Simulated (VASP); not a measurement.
# GaN in VASP: notebook

The runs below take GaN through single point, with PBE+D3(BJ).

Program: VASP 6.6.1. These are calculated values, not measurements. Logs are shortened: lines on timing, memory, paths and dates and some standing lists are left out, and cuts for length are marked.

### 1 The cell of the first run

The cell holds a slab with vacuum, 2 atoms: a = 3.213 Å, b = 3.213 Å, c = 28.000 Å, α = 90.00°, β = 90.00°, γ = 120.00°.

### 2 Single point, PBE+D3(BJ)

INCAR

```
PREC     = Accurate       # precision mode
ENCUT    = 520            # plane-wave cutoff, eV
EDIFF    = 1E-6           # SCF threshold, eV
ISMEAR   = 0              # smearing method
SIGMA    = 0.02           # smearing width, eV
LREAL    = F              # projectors in reciprocal space
LASPH    = T              # aspherical terms in the spheres
NELM     = 120            # most SCF steps
ALGO     = Normal         # electronic algorithm
ISIF     = 2              # what is computed and relaxed
LWAVE    = F              # write WAVECAR
LCHARG   = T              # write CHGCAR
LDIPOL   = T            
IDIPOL   = 3            
DIPOL    = 0.5 0.5 0.500
GGA      = PE             # functional
IVDW     = 12             # dispersion correction
LELF     = T              # ELF
LVHAR    = T            
LVACPOTAV= T            
NBANDS   = 16             # bands
GGA_COMPAT= F            
NELMDL   = -8
```

KPOINTS

```
regular mesh
0
Gamma
  12 12 1
```

POSCAR

```
GaN
1.0
    3.2130000000      0.0000000000      0.0000000000
   -1.6065000000      2.7825396224      0.0000000000
    0.0000000000      0.0000000000     28.0000000000
Ga N
1 1
Direct
    0.3333333333      0.6666666667      0.5076607143
    0.6666666667      0.3333333333      0.4923392857
```

Potentials or basis: VASP PAW PBE potentials, release 64 (Ga_d, N).

Run with:

```
cat potpaw_PBE.64/Ga_d/POTCAR potpaw_PBE.64/N/POTCAR > POTCAR
mpirun -np 1 vasp_std > vasp.out
```

OUTCAR:

```text
PREC = Accurate
   ENCUT = 520
   EDIFF = 1E-6
   ISMEAR = 0
   LREAL = F
   LASPH = T
   NELM = 120
   ISIF = 2
   GGA = PE
   IVDW = 12
   NELMDL = -8
 IVDW          = 12

 ion  position               nearest neighbor table
   1  0.333  0.667  0.508-   2 1.90   2 1.90   2 1.90
   2  0.667  0.333  0.492-   1 1.90   1 1.90   1 1.90

  LATTYP: Found a hexagonal cell.
 ALAT       =     3.2130000000
 C/A-ratio  =     8.7145969499

  Lattice vectors:

 A1 = (   3.2130000000,   0.0000000000,   0.0000000000)
 A2 = (  -1.6065000000,   2.7825396224,   0.0000000000)
 A3 = (   0.0000000000,   0.0000000000,  28.0000000000)

Analysis of symmetry for initial positions (statically):
=====================================================================
 Subroutine PRICEL returns:
 Original cell was already a primitive cell.

 Routine SETGRP: Setting up the symmetry group for a
 hexagonal supercell.

 Subroutine GETGRP returns: Found  6 space group operations
 (whereof  6 operations were pure point group operations)
 out of a pool of 24 trial point group operations.

The static configuration has the point symmetry C_3v.

Analysis of symmetry for dynamics (positions and initial velocities):
=====================================================================
 Subroutine PRICEL returns:
 Original cell was already a primitive cell.

 Routine SETGRP: Setting up the symmetry group for a
 hexagonal supercell.

 Subroutine GETGRP returns: Found  6 space group operations
 (whereof  6 operations were pure point group operations)
 out of a pool of 24 trial point group operations.

The dynamic configuration has the point symmetry C_3v.

 Subroutine INISYM returns: Found  6 space group operations
 (whereof  6 operations are pure point group operations),
 and found     1 'primitive' translations

----------------------------------------------------------------------------------------

                                     Primitive cell

  volume of cell :     250.3284

  direct lattice vectors                    reciprocal lattice vectors
     3.213000000  0.000000000  0.000000000     0.311235605  0.179691961  0.000000000
    -1.606500000  2.782539622  0.000000000     0.000000000  0.359383921  0.000000000
     0.000000000  0.000000000 28.000000000     0.000000000  0.000000000  0.035714286

  length of vectors
     3.213000000  3.213000000 28.000000000     0.359383921  0.359383921  0.035714286

  position of ions in fractional coordinates (direct lattice)
     0.333333333  0.666666667  0.507660714
     0.666666667  0.333333333  0.492339286

  ion indices of the primitive-cell ions
   primitive index   ion index
                 1           1
                 2           2

----------------------------------------------------------------------------------------

 KPOINTS: regular mesh

Automatic generation of k-mesh.
 Grid dimensions read from file:
 generate k-points for:   12   12    1

 Generating k-lattice:

  Cartesian coordinates                     Fractional coordinates (reciprocal lattice)
     0.025936300  0.014974330  0.000000000     0.083333333  0.000000000  0.000000000
     0.000000000  0.029948660  0.000000000     0.000000000  0.083333333  0.000000000
     0.000000000  0.000000000  0.035714286     0.000000000  0.000000000  1.000000000

  Length of vectors
     0.029948660  0.029948660  0.035714286

  Shift w.r.t. Gamma in fractional coordinates (k-lattice)
     0.000000000  0.000000000  0.000000000

 Subroutine IBZKPT returns following result:
 ===========================================

 Found     19 irreducible k-points:

 Following reciprocal coordinates:
            Coordinates               Weight
  0.000000  0.000000  0.000000      1.000000
  0.083333  0.000000  0.000000      6.000000
  0.166667  0.000000  0.000000      6.000000
  0.250000  0.000000  0.000000      6.000000
  0.333333  0.000000  0.000000      6.000000
  0.416667  0.000000  0.000000      6.000000
[... 11 lines left out ...]
  0.333333  0.250000  0.000000     12.000000
  0.333333  0.333333  0.000000      2.000000
   k-points           NKPTS =     19   k-points in BZ     NKDIM =     19   number of bands    NBANDS=     16
   number of dos      NEDOS =    301   number of ions     NIONS =      2
   total plane-waves  NPLWV = 120960
   dimension x,y,z NGX =    24 NGY =   24 NGZ =  210
   dimension x,y,z NGXF=    48 NGYF=   48 NGZF=  420
   ions per type =               1   1
   NGX,Y,Z   is equivalent  to a cutoff of  12.42, 12.42, 12.47 a.u.
   NGXF,Y,Z  is equivalent  to a cutoff of  24.84, 24.84, 24.94 a.u.
 SYSTEM =  unknown system
   PREC   = accura    normal or accurate (medium, high low for compatibility)
   ISTART =      0    job   : 0-new  1-cont  2-samecut
   ICHARG =      2    charge: 1-file 2-atom 10-const
   ISPIN  =      1    spin polarized calculation?
   LNONCOLLINEAR =      F non collinear calculations
   LSORBIT =      F    spin-orbit coupling
   LASPH  =      T    aspherical Exc in radial PAW
   ENCUT  =  520.0 eV  38.22 Ry    6.18 a.u.   5.97  5.97 52.06*2*pi/ulx,y,z
   NELM   =    120;   NELMIN=  2; NELMDL= -8     # of ELM steps
   EDIFF  = 0.1E-05   stopping-criterion for ELM
   LREAL  =      F    real-space projection
   EDIFFG = 0.1E-04   stopping-criterion for IOM
   NSW    =      0    number of steps for IOM
   IBRION =     -1    ionic relax: 0-MD 1-quasi-New 2-CG
   NFREE  =      0    steps in history (QN), initial steepest desc. (CG)
   ISIF   =      2    stress and relaxation
   ISYM   =      2    0-nonsym 1-usesym 2-fastsym
   POTIM  = 0.5000    time-step for ionic-motion
   TEBEG  =    0.0;   TEEND  =   0.0 temperature during run
   PSTRESS=    0.0 pullay stress
   NELECT =      18.0000    total number of electrons
   NUPDOWN=      -1.0000    fix difference up-down
   EMIN   =  10.00;   EMAX   =-10.00  energy-range for DOS
   EFERMI =   0.00;   METHOD = LEGACY
   ISMEAR =     0;   SIGMA  =   0.02  broadening in eV -4-tet -1-fermi 0-gaus
   EFERMI_NEDOS =   21; number of points for ismear=-14 and -15
   IALGO  =     38    algorithm
   IMIX   =      4    mixing-type and parameters
     AMIX     =   0.40;   BMIX     =  1.00
     AMIX_MAG =   1.60;   BMIX_MAG =  1.00
  volume/ion in A,a.u.               =     125.16       844.65
  Fermi-wavevector in a.u.,A,eV,Ry     =   0.680763  1.286455  6.305451  0.463438
  Thomas-Fermi vector in A             =   1.759348
   LORBIT       =      0    0 simple, 1 ext, 2 COOP (PROOUT), +10 PAW based schemes
   GGA     = PE    functional components
   LHFCALC =     F    Hartree Fock is set to
   AEXX    =    0.0000 exact exchange contribution
   IVDW    =    12    specifies the selected vdW correction
   LEPSILON=     F    determine dielectric tensor
   LRPA    =     F    only Hartree local field effects (RPA)
 non-spin polarized calculation
 Gauss-broadening in eV      SIGMA  =   0.02
  energy-cutoff  :      520.00
  volume of cell :      250.33
 maximum number of plane-waves:      6816
 NGX is ok and might be reduce to    24
   NGX = 11   NGY = 11   NGZ =105

 number of electron      17.9999991 magnetization

 dipolmoment           0.000000      0.000000     -0.111580 electrons x Angstroem

 Free energy of the ion-electron system (eV)
  ---------------------------------------------------
  ext. energy  EPLUGINS =         0.00000000
  ---------------------------------------------------
  free energy    TOTEN  =       -11.10736045 eV

  energy without entropy =      -11.10736045  energy(sigma->0) =      -11.10736045

 E-fermi :  -4.5045     XC(G=0):  -1.6155

 val. band max:       -4.6105793772   @ k =   0.0000   0.0000   0.0000
 cond. band min:      -2.7227950065   @ k =   0.0000   0.0000   0.0000
 fundamental gap:      1.8877843707
 Fermi energy:        -4.5044767639

 k-point     1 :       0.0000    0.0000    0.0000
  band No.  band energies     occupation
      1     -19.4175      2.00000
      2     -17.8359      2.00000
      3     -17.8359      2.00000
      4     -17.6440      2.00000
      5     -17.6440      2.00000
      6     -17.1220      2.00000
[... 8 lines left out ...]
     15       1.9749      0.00000
     16       2.3551      0.00000

 k-point     2 :       0.0833    0.0000    0.0000
  band No.  band energies     occupation
      1     -19.3741      2.00000
      2     -17.8424      2.00000
      3     -17.8239      2.00000
      4     -17.6501      2.00000
      5     -17.6417      2.00000
      6     -17.0744      2.00000
[... 8 lines left out ...]
     15       2.1341      0.00000
     16       2.4738      0.00000

 k-point     3 :       0.1667    0.0000    0.0000
  band No.  band energies     occupation
      1     -19.2634      2.00000
      2     -17.8521      2.00000
      3     -17.7940      2.00000
      4     -17.6662      2.00000
      5     -17.6320      2.00000
      6     -16.9281      2.00000
[... 8 lines left out ...]
     15       2.5819      0.00000
     16       2.8243      0.00000

 k-point     4 :       0.2500    0.0000    0.0000
  band No.  band energies     occupation
      1     -19.1353      2.00000
      2     -17.8494      2.00000
      3     -17.7633      2.00000
      4     -17.6858      2.00000
      5     -17.6073      2.00000
      6     -16.6725      2.00000
[... 8 lines left out ...]
     15       3.1494      0.00000
     16       3.3834      0.00000
[... 229 lines left out ...]
 k-point    17 :       0.2500    0.2500    0.0000
  band No.  band energies     occupation
      1     -18.9523      2.00000
      2     -17.8205      2.00000
      3     -17.7613      2.00000
      4     -17.7054      2.00000
      5     -17.5546      2.00000
      6     -15.7916      2.00000
[... 8 lines left out ...]
     15       4.6982      0.00000
     16       5.4622      0.00000

 k-point    18 :       0.3333    0.2500    0.0000
  band No.  band energies     occupation
      1     -18.9281      2.00000
      2     -17.8067      2.00000
      3     -17.7666      2.00000
      4     -17.7092      2.00000
      5     -17.5513      2.00000
      6     -15.5469      2.00000
[... 8 lines left out ...]
     15       5.3415      0.00000
     16       6.0295      0.00000

 k-point    19 :       0.3333    0.3333    0.0000
  band No.  band energies     occupation
      1     -18.9172      2.00000
      2     -17.8007      2.00000
      3     -17.7691      2.00000
      4     -17.7130      2.00000
      5     -17.5554      2.00000
      6     -15.4498      2.00000
[... 8 lines left out ...]
     15       6.1788      0.00000
     16       6.3873      0.00000

------------------------ aborting loop because EDIFF is reached ----------------------------------------

 Edisp (eV)   -0.17548

 E8    (eV) :    -0.0745

  FORCE on cell =-STRESS in cart. coord.  units (eV):
  Direction    XX          YY          ZZ          XY          YZ          ZX
  --------------------------------------------------------------------------------------
  -------------------------------------------------------------------------------------
  Total      -0.88271    -0.88271    -0.75023     0.00000     0.00000     0.00000
  in kB      -5.64958    -5.64958    -4.80168     0.00000     0.00000     0.00000
  external pressure =       -5.37 kB  Pullay stress =        0.00 kB

 VOLUME and BASIS-vectors are now :
 -----------------------------------------------------------------------------
  energy-cutoff  :      520.00
  volume of cell :      250.33
      direct lattice vectors                 reciprocal lattice vectors
     3.213000000  0.000000000  0.000000000     0.311235605  0.179691961  0.000000000
    -1.606500000  2.782539622  0.000000000     0.000000000  0.359383921  0.000000000
     0.000000000  0.000000000 28.000000000     0.000000000  0.000000000  0.035714286

 POSITION                                       TOTAL-FORCE (eV/Angst)
 -----------------------------------------------------------------------------------
     -0.00000      1.85503     14.21450        -0.000000     -0.000000     -1.730646
      1.60650      0.92751     13.78550         0.000000      0.000000      1.730646
 -----------------------------------------------------------------------------------
    total drift:                               -0.000000      0.000001     -0.000005

  FREE ENERGIE OF THE ION-ELECTRON SYSTEM (eV)
  ---------------------------------------------------
  free  energy   TOTEN  =       -11.2828378966 eV

  energy  without entropy=      -11.2828378966  energy(sigma->0) =      -11.28283790

 vacuum level on the upper side and lower side of the slab        -0.179         2.080
```

Wall time 4 min (1 thread of Intel Xeon 8481C, shared host); peak memory 0.36 GiB.

What came out:

* Free energy: -11.2828 eV
* Largest force: 1.731 eV/Å
* Band gap on the k mesh: 1.89 eV
* Dispersion energy per atom: -0.088 eV

Forces in eV/Å, atoms in the order of the input:
```
Ga   0.000  0.000 -1.731
N    0.000  0.000  1.731
```

### 3 Single point, PBE+D3(BJ)

This run uses another cell than the first one.

INCAR

```
ALGO = Normal
DIPOL = 0.5 0.5 0.500
EDIFF = 1E-6
ENCUT = 520
GGA = PE
GGA_COMPAT = False
IDIPOL = 3
ISIF = 2
ISMEAR = 0
IVDW = 12
LASPH = True
LCHARG = False
LDIPOL = True
LREAL = False
LWAVE = False
NBANDS = 16
NELM = 120
NELMDL = -8
PREC = Accurate
SIGMA = 0.02
```

KPOINTS

```
k-points
0
Gamma
  12 12 1
```

POSCAR

```
GaN
1.0
    3.0280000000      0.0000000000      0.0000000000
   -1.5140000000      2.6223249227      0.0000000000
    0.0000000000      0.0000000000     28.0000000000
Ga N
1 1
Direct
    0.3333333333      0.6666666667      0.5178571429
    0.6666666667      0.3333333333      0.4821428571
```

Potentials or basis: VASP PAW PBE potentials, release 64 (Ga_d, N).

Run with:

```
cat potpaw_PBE.64/Ga_d/POTCAR potpaw_PBE.64/N/POTCAR > POTCAR
mpirun -np 1 vasp_std > vasp.out
```

It took 70 s on 1 thread of Intel Xeon 8481C, shared host; peak memory 0.36 GiB.

The run converged. Its results:

* Free energy: -9.3967 eV
* Largest force: 4.407 eV/Å
* Band gap on the k mesh: zero (bands 9 and 10 overlap by 0.25 eV)
* Dispersion energy per atom: -0.098 eV

Forces in eV/Å, atoms in the order of the input:
```
Ga   0.000  0.000 -4.407
N    0.000  0.000  4.407
```

Levels at points of the mesh, in eV from the Fermi level:
| k point | band 6 | band 7 | band 8 | band 9 | band 10 | band 11 | band 12 | band 13 |
| --- | --- | --- | --- | --- | --- | --- | --- | --- |
| (0.00, 0.00, 0.00) | -13.99 | -5.64 | -0.26 | 0.26 | 0.26 | 2.67 | 3.42 | 4.26 |
| (0.50, 0.00, 0.00) | -11.99 | -5.76 | -2.19 | -1.00 | 0.66 | 3.40 | 7.49 | 7.78 |

### 4 Single point, PBE+D3(BJ)

This run uses another cell than the first one.

INCAR

```
SYSTEM = GaN
PREC = Accurate
ENCUT = 520
EDIFF = 1E-6
ISMEAR = 0
SIGMA = 0.02
LREAL = .False.
LASPH = .True.
NELM = 120
ALGO = Normal
ISIF = 2
LWAVE = .False.
LCHARG = .True.
LDIPOL = .True.
IDIPOL = 3
DIPOL = 0.5 0.5 0.500
GGA = PE
IVDW = 12
LELF = .True.
LVHAR = .True.
LVACPOTAV = .True.
NBANDS = 16
GGA_COMPAT = .False.
NELMDL = -8
```

KPOINTS

```
regular mesh
0
Gamma
  12 12 1
  0 0 0
```

POSCAR

```
GaN
1.0
    3.1520000000      0.0000000000      0.0000000000
   -1.5760000000      2.7297120727      0.0000000000
    0.0000000000      0.0000000000     28.0000000000
Ga N
1 1
Direct
    0.3333333333      0.6666666667      0.5101964286
    0.6666666667      0.3333333333      0.4898035714
```

Run with:

```
cat potpaw_PBE.64/Ga_d/POTCAR potpaw_PBE.64/N/POTCAR > POTCAR
mpirun -np 1 vasp_std > vasp.out
```

Wall time 1.7 min (1 thread of Intel Xeon (Emerald Rapids), shared host); peak memory 0.35 GiB.

The run converged. Its results:

```yaml
Free_energy: -11.0003 eV
Largest_force: 2.385 eV/Å
Band_gap_on_the_k_mesh: 1.45 eV
Dispersion_energy_per_atom: -0.091 eV
```

Forces in eV/Å, atoms in the order of the input:
```
Ga   0.000  0.000 -2.385
N    0.000  0.000  2.385
```

Levels at points of the mesh, in eV from the valence-band top:
```csv
k point,band 6,band 7,band 8,band 9,band 10,band 11,band 12,band 13
"(0.00, 0.00, 0.00)",-12.85,-3.54,0.00,0.00,1.45,3.70,4.21,5.01
"(0.50, 0.00, 0.00)",-11.38,-5.84,-1.53,-0.91,2.68,5.12,7.88,8.64
```

(Continued in part 2 of 2.)

The gap in the log of VASP goes by the Fermi energy; the results here count the filled bands.